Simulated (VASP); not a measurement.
# CSO in VASP: single point with r2SCAN+D3(BJ)

Aim: the single point of CSO with r2SCAN+D3(BJ).

All numbers are computed with VASP 6.6.1; they aren't measurements. Logs are shortened: lines on timing, memory, paths and dates and some standing lists are left out, and cuts for length are marked.

### Step 1. The cell of the first run

The cell holds a disordered packing, 24 atoms: a = 9.006 Å, b = 9.006 Å, c = 9.006 Å, α = 90.00°, β = 90.00°, γ = 90.00°.

### Step 2. Single point, r2SCAN+D3(BJ)

The input, POSCAR:

```
CSO
1.0
    9.0057580000      0.0000000000      0.0000000000
    0.0000000000      9.0057580000      0.0000000000
    0.0000000000      0.0000000000      9.0057580000
O C S
8 8 8
Direct
    0.7942122188     -0.0064817931      0.0476678034
    0.5220114797      0.4906031113     -0.0260115789
    0.5028971311      0.8287038570      0.5524659436
    0.2520085122      0.3717591124      0.7407686737
    0.1938223910      0.4276400974      0.1851667713
    0.6024150979      0.1853054558      0.6839068570
    1.0109013008      0.5901399049      0.9216985382
    0.5152315524      0.2608654334      0.2342065113
    0.8130321747      0.0048671879      0.1745325387
    0.5886130966      0.5497192212      0.0670652102
    0.4123593350      0.8049828956      0.6412071061
    0.2357501989      0.2832777049      0.6486383579
    0.1528042985      0.5007903382      0.2827331334
    0.6149995971      0.3043922158      0.6360194484
    0.9653837268      0.4698944418      0.9208865258
    0.4564305248      0.1853443953      0.1477403369
    0.8384529178      0.0204561414      0.3449453111
    0.6784178803      0.6284858354      0.1925664761
    0.2900693816      0.7704992768      0.7592129276
    0.2141371129      0.1634031096      0.5252210603
    0.0979267329      0.5996385618      0.4137440064
    0.6303821213      0.4641749065      0.5710566342
    0.9025966615      0.3086958834      0.9203091443
    0.3804072554      0.0810981054      0.0321773631
```

The input, INCAR.step1:

```
SYSTEM = CSO
PREC = Accurate
ENCUT = 520
ISMEAR = -1
SIGMA = 0.02
LREAL = Auto
LASPH = .True.
NELM = 100
NBANDS = 82
GGA = PE
ALGO = Normal
EDIFF = 1E-4
LWAVE = .True.
LCHARG = .False.
```

The input, INCAR.step2:

```
SYSTEM = CSO
PREC = Accurate
ENCUT = 520
EDIFF = 1E-6
ISMEAR = -1
SIGMA = 0.02
LREAL = Auto
LASPH = .True.
NELM = 100
ALGO = Normal
ISIF = 2
LWAVE = .False.
LCHARG = .True.
METAGGA = R2SCAN
LMIXTAU = .True.
IVDW = 12
VDW_S6 = 1.0
VDW_S8 = 0.78981345
VDW_A1 = 0.49484001
VDW_A2 = 5.73083694
LELF = .True.
LVHAR = .True.
NBANDS = 82
ISTART = 1
```

The input, KPOINTS:

```
regular mesh
0
Gamma
  1 1 1
  0 0 0
```

Potentials or basis: VASP PAW PBE potentials, release 64 (O, C, S).

Started as:

```
> cat potpaw_PBE.64/O/POTCAR potpaw_PBE.64/C/POTCAR potpaw_PBE.64/S/POTCAR > POTCAR
> cp INCAR.step1 INCAR
> mpirun -np 1 vasp_gam > vasp.out
> cp INCAR.step2 INCAR
> mpirun -np 1 vasp_gam > vasp.out
```

OUTCAR:

```text
SYSTEM = CSO
   PREC = Accurate
   ENCUT = 520
   EDIFF = 1E-6
   ISMEAR = -1
   LREAL = Auto
   LASPH = .True.
   NELM = 100
   ISIF = 2
   METAGGA = R2SCAN
   IVDW = 12
   ISTART = 1
 IVDW          = 12

 ion  position               nearest neighbor table
   1  0.794  0.994  0.048-   9 1.16
   2  0.522  0.491  0.974-  10 1.16
   3  0.503  0.829  0.552-  11 1.16
   4  0.252  0.372  0.741-  12 1.16
   5  0.194  0.428  0.185-  13 1.16
   6  0.602  0.185  0.684-  14 1.16
   7  0.011  0.590  0.922-  15 1.16
   8  0.515  0.261  0.234-  16 1.16
   9  0.813  0.005  0.175-   1 1.16  17 1.56
  10  0.589  0.550  0.067-   2 1.16  18 1.56
  11  0.412  0.805  0.641-   3 1.16  19 1.56
  12  0.236  0.283  0.649-   4 1.16  20 1.56
  13  0.153  0.501  0.283-   5 1.16  21 1.56
  14  0.615  0.304  0.636-   6 1.16  22 1.56
  15  0.965  0.470  0.921-   7 1.16  23 1.56
  16  0.456  0.185  0.148-   8 1.16  24 1.56
  17  0.838  0.020  0.345-   9 1.56
  18  0.678  0.628  0.193-  10 1.56
  19  0.290  0.770  0.759-  11 1.56
  20  0.214  0.163  0.525-  12 1.56
  21  0.098  0.600  0.414-  13 1.56
  22  0.630  0.464  0.571-  14 1.56
  23  0.903  0.309  0.920-  15 1.56
  24  0.380  0.081  0.032-  16 1.56

  LATTYP: Found a simple cubic cell.
 ALAT       =     9.0057580000

  Lattice vectors:

 A1 = (   9.0057580000,   0.0000000000,   0.0000000000)
 A2 = (   0.0000000000,   9.0057580000,   0.0000000000)
 A3 = (   0.0000000000,   0.0000000000,   9.0057580000)

Analysis of symmetry for initial positions (statically):
=====================================================================
 Subroutine PRICEL returns:
 Original cell was already a primitive cell.

 Routine SETGRP: Setting up the symmetry group for a
 simple cubic supercell.

 Subroutine GETGRP returns: Found  1 space group operations
 (whereof  1 operations were pure point group operations)
 out of a pool of 48 trial point group operations.

The static configuration has the point symmetry C_1 .

Analysis of symmetry for dynamics (positions and initial velocities):
=====================================================================
 Subroutine PRICEL returns:
 Original cell was already a primitive cell.

 Routine SETGRP: Setting up the symmetry group for a
 simple cubic supercell.

 Subroutine GETGRP returns: Found  1 space group operations
 (whereof  1 operations were pure point group operations)
 out of a pool of 48 trial point group operations.

The dynamic configuration has the point symmetry C_1 .

 Subroutine INISYM returns: Found  1 space group operations
 (whereof  1 operations are pure point group operations),
 and found     1 'primitive' translations

----------------------------------------------------------------------------------------

                                     Primitive cell

  volume of cell :     730.4001

  direct lattice vectors                    reciprocal lattice vectors
     9.005758000  0.000000000  0.000000000     0.111040070  0.000000000  0.000000000
     0.000000000  9.005758000  0.000000000     0.000000000  0.111040070  0.000000000
     0.000000000  0.000000000  9.005758000     0.000000000  0.000000000  0.111040070

  length of vectors
     9.005758000  9.005758000  9.005758000     0.111040070  0.111040070  0.111040070

  position of ions in fractional coordinates (direct lattice)
     0.794212219  0.993518207  0.047667803
     0.522011480  0.490603111  0.973988421
     0.502897131  0.828703857  0.552465944
     0.252008512  0.371759112  0.740768674
     0.193822391  0.427640097  0.185166771
     0.602415098  0.185305456  0.683906857
[... 16 lines left out ...]
     0.902596661  0.308695883  0.920309144
     0.380407255  0.081098105  0.032177363

  ion indices of the primitive-cell ions
   primitive index   ion index
                 1           1
                 2           2
                 3           3
                 4           4
                 5           5
                 6           6
[... 16 lines left out ...]
                23          23
                24          24

----------------------------------------------------------------------------------------

 KPOINTS: regular mesh

Automatic generation of k-mesh.
 Grid dimensions read from file:
 generate k-points for:    1    1    1

 Generating k-lattice:

  Cartesian coordinates                     Fractional coordinates (reciprocal lattice)
     0.111040070  0.000000000  0.000000000     1.000000000  0.000000000  0.000000000
     0.000000000  0.111040070  0.000000000     0.000000000  1.000000000  0.000000000
     0.000000000  0.000000000  0.111040070     0.000000000  0.000000000  1.000000000

  Length of vectors
     0.111040070  0.111040070  0.111040070

  Shift w.r.t. Gamma in fractional coordinates (k-lattice)
     0.000000000  0.000000000  0.000000000

 Subroutine IBZKPT returns following result:
 ===========================================

 Found      1 irreducible k-points:

 Following reciprocal coordinates:
            Coordinates               Weight
  0.000000  0.000000  0.000000      1.000000
   k-points           NKPTS =      1   k-points in BZ     NKDIM =      1   number of bands    NBANDS=     82
   number of dos      NEDOS =    301   number of ions     NIONS =     24
   total plane-waves  NPLWV = 343000
   dimension x,y,z NGX =    70 NGY =   70 NGZ =   70
   dimension x,y,z NGXF=   140 NGYF=  140 NGZF=  140
   ions per type =               8   8   8
   NGX,Y,Z   is equivalent  to a cutoff of  12.92, 12.92, 12.92 a.u.
   NGXF,Y,Z  is equivalent  to a cutoff of  25.84, 25.84, 25.84 a.u.
 SYSTEM =  CSO
   PREC   = accura    normal or accurate (medium, high low for compatibility)
   ISTART =      1    job   : 0-new  1-cont  2-samecut
   ICHARG =      0    charge: 1-file 2-atom 10-const
   ISPIN  =      1    spin polarized calculation?
   LNONCOLLINEAR =      F non collinear calculations
   LSORBIT =      F    spin-orbit coupling
   LASPH  =      T    aspherical Exc in radial PAW
   ENCUT  =  520.0 eV  38.22 Ry    6.18 a.u.  16.74 16.74 16.74*2*pi/ulx,y,z
   NELM   =    100;   NELMIN=  2; NELMDL=  0     # of ELM steps
   EDIFF  = 0.1E-05   stopping-criterion for ELM
   LREAL  =      T    real-space projection
   EDIFFG = 0.1E-04   stopping-criterion for IOM
   NSW    =      0    number of steps for IOM
   IBRION =     -1    ionic relax: 0-MD 1-quasi-New 2-CG
   NFREE  =      0    steps in history (QN), initial steepest desc. (CG)
   ISIF   =      2    stress and relaxation
   ISYM   =      2    0-nonsym 1-usesym 2-fastsym
   POTIM  = 0.5000    time-step for ionic-motion
   TEBEG  =    0.0;   TEEND  =   0.0 temperature during run
   PSTRESS=    0.0 pullay stress
   NELECT =     128.0000    total number of electrons
   NUPDOWN=      -1.0000    fix difference up-down
   EMIN   =  10.00;   EMAX   =-10.00  energy-range for DOS
   EFERMI =   0.00;   METHOD = LEGACY
   ISMEAR =    -1;   SIGMA  =   0.02  broadening in eV -4-tet -1-fermi 0-gaus
   EFERMI_NEDOS =   21; number of points for ismear=-14 and -15
   IALGO  =     38    algorithm
   IMIX   =      4    mixing-type and parameters
     AMIX     =   0.40;   BMIX     =  1.00
     AMIX_MAG =   1.60;   BMIX_MAG =  1.00
  volume/ion in A,a.u.               =      30.43       205.37
  Fermi-wavevector in a.u.,A,eV,Ry     =   0.916132  1.731238 11.419331  0.839297
  Thomas-Fermi vector in A             =   2.040952
   LORBIT       =      0    0 simple, 1 ext, 2 COOP (PROOUT), +10 PAW based schemes
   METAGGA = R2SCAN    functional components
   LHFCALC =     F    Hartree Fock is set to
   AEXX    =    0.0000 exact exchange contribution
   IVDW    =    12    specifies the selected vdW correction
   LEPSILON=     F    determine dielectric tensor
   LRPA    =     F    only Hartree local field effects (RPA)
 non-spin polarized calculation
  energy-cutoff  :      520.00
  volume of cell :      730.40
 maximum number of plane-waves:      9799
 NGX is ok and might be reduce to    70
   NGX = 33   NGY = 33   NGZ = 33

 number of electron     128.0000007 magnetization

 Free energy of the ion-electron system (eV)
  ---------------------------------------------------
  ext. energy  EPLUGINS =         0.00000000
  ---------------------------------------------------
  free energy    TOTEN  =      -203.28796121 eV

  energy without entropy =     -203.28796121  energy(sigma->0) =     -203.28796121

 E-fermi :  -3.1468     XC(G=0):  -6.0744

 val. band max:       -3.6726602626   @ k =   0.0000   0.0000   0.0000
 cond. band min:       1.7229367329   @ k =   0.0000   0.0000   0.0000
 fundamental gap:      5.3955969955
 Fermi energy:        -3.1468189200

 k-point     1 :       0.0000    0.0000    0.0000
  band No.  band energies     occupation
      1     -26.5529      2.00000
      2     -26.4839      2.00000
      3     -26.4758      2.00000
      4     -26.4515      2.00000
      5     -26.3786      2.00000
      6     -26.3476      2.00000
[... 68 lines left out ...]
     75       2.1098      0.00000
     76       2.1672      0.00000
 [bands above 76 left out]

------------------------ aborting loop because EDIFF is reached ----------------------------------------

 Edisp (eV)   -0.89620

 E8    (eV) :    -0.2075

  FORCE on cell =-STRESS in cart. coord.  units (eV):
  Direction    XX          YY          ZZ          XY          YZ          ZX
  --------------------------------------------------------------------------------------
  -------------------------------------------------------------------------------------
  Total      -1.41488    -0.43469    -0.61067     0.40684     0.19934     0.09176
  in kB      -3.10363    -0.95352    -1.33955     0.89243     0.43726     0.20128
  external pressure =       -1.80 kB  Pullay stress =        0.00 kB

 VOLUME and BASIS-vectors are now :
 -----------------------------------------------------------------------------
  energy-cutoff  :      520.00
  volume of cell :      730.40
      direct lattice vectors                 reciprocal lattice vectors
     9.005758000  0.000000000  0.000000000     0.111040070  0.000000000  0.000000000
     0.000000000  9.005758000  0.000000000     0.000000000  0.111040070  0.000000000
     0.000000000  0.000000000  9.005758000     0.000000000  0.000000000  0.111040070

 POSITION                                       TOTAL-FORCE (eV/Angst)
 -----------------------------------------------------------------------------------
      7.15248      8.94738      0.42928        -0.126817     -0.068255     -0.745302
      4.70111      4.41825      8.77150        -0.325807     -0.300677     -0.480354
      4.52897      7.46311      4.97537         0.385853      0.108793     -0.383915
      2.26953      3.34797      6.67118         0.088423      0.448165      0.436797
      1.74552      3.85122      1.66757         0.282324     -0.476381     -0.610071
      5.42520      1.66882      6.15910        -0.051852     -0.519824      0.218329
[... 16 lines left out ...]
      8.12857      2.78004      8.28808         0.073827      0.221162     -0.000207
      3.42586      0.73035      0.28978         0.167670      0.280418      0.292264
 -----------------------------------------------------------------------------------
    total drift:                                0.011764     -0.041150     -0.010534

  FREE ENERGIE OF THE ION-ELECTRON SYSTEM (eV)
  ---------------------------------------------------
  free  energy   TOTEN  =      -204.1841658996 eV

  energy  without entropy=     -204.1841658996  energy(sigma->0) =     -204.18416590
```

Run time: 7.3 min. Hardware: 1 thread of Intel Xeon Platinum 8488C (Sapphire Rapids), shared host; peak memory 0.79 GiB.

What came out:

| Quantity | Value |
| --- | --- |
| Free energy | -204.1842 eV |
| Pressure | -0.2 GPa |
| Largest force | 1.114 eV/Å |
| Dispersion energy per atom | -0.037 eV |

Forces on the atoms (eV/Å):
```
O   -0.127 -0.068 -0.745
O   -0.326 -0.301 -0.480
O    0.386  0.109 -0.384
O    0.088  0.448  0.437
O    0.282 -0.476 -0.610
O   -0.052 -0.520  0.218
O    0.327  0.819  0.010
O    0.262  0.387  0.426
C    0.189  0.089  1.039
C    0.523  0.441  0.720
C   -0.697 -0.188  0.672
C   -0.129 -0.735 -0.708
C   -0.353  0.633  0.824
C    0.062  0.885 -0.336
C   -0.408 -1.037 -0.015
C   -0.449 -0.692 -0.716
S   -0.063 -0.032 -0.283
S   -0.196 -0.136 -0.288
S    0.319  0.086 -0.297
S    0.055  0.290  0.278
S    0.088 -0.156 -0.207
S   -0.025 -0.346  0.154
S    0.074  0.221  0.000
S    0.168  0.280  0.292
```

Caveat: the k points lie up to 0.70 Å⁻¹ apart; the PAW data sets were made with another functional, which shifts forces and pressure a little.
